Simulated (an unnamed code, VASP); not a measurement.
## Cu in VASP and in the unnamed code

```
Cu
1.0
     0.00000    1.78942    1.78942
     1.78942    0.00000    1.78942
     1.78942    1.78942    0.00000
Cu
1
Cartesian
  0.0000 0.0000 0.0000
```

Alike in both runs: functional r2SCAN; k mesh 20 × 20 × 20; occupations gaussian, width 0.1 eV; no spin polarisation.

The unnamed code relaxed the structure, and its values are those at the end. VASP's run is a single point on that final structure, the one shown.

|  | VASP | unnamed code |
| --- | --- | --- |
| version | VASP 6.6.1 | unnamed code |
| potentials or method | VASP PAW PBE potentials, release 64 (Cu) | scalar-relativistic, plane waves, PAW |
| plane-wave cutoff (eV) | 660 | 500 |
| valence electrons in the cell | 11 | 19 |

|  | VASP | unnamed code | unnamed code less VASP |
| --- | --- | --- | --- |
| gap on the k mesh at the Fermi level (eV) | none | none | - |
| pressure (GPa) | 0.2 | 0.0 | -0.15 |

VASP's potentials were made for PBE, not for r2SCAN. A gap of «none» marks a metal or a gap that the smearing closes. With one functional, cell and mesh, what is left measures potentials, basis and numerics. VASP's potentials hold 11 valence electrons a cell and the unnamed code's 19, so a difference there can come from the potentials and not from the codes.

How long it took:

- unnamed code: 6.1 s of wall time on 4 threads of an Arm Neoverse V2, started by `dft run input.yaml --threads 4 --pin off --max-ram 10240MiB --backend cpu --events-out ev --progress --plain --runs-dir out`.

Each time is that of a single run on a shared host, so it is rough. The unnamed code's time covers its whole relaxation, of 4 steps. The unnamed code was a development build.
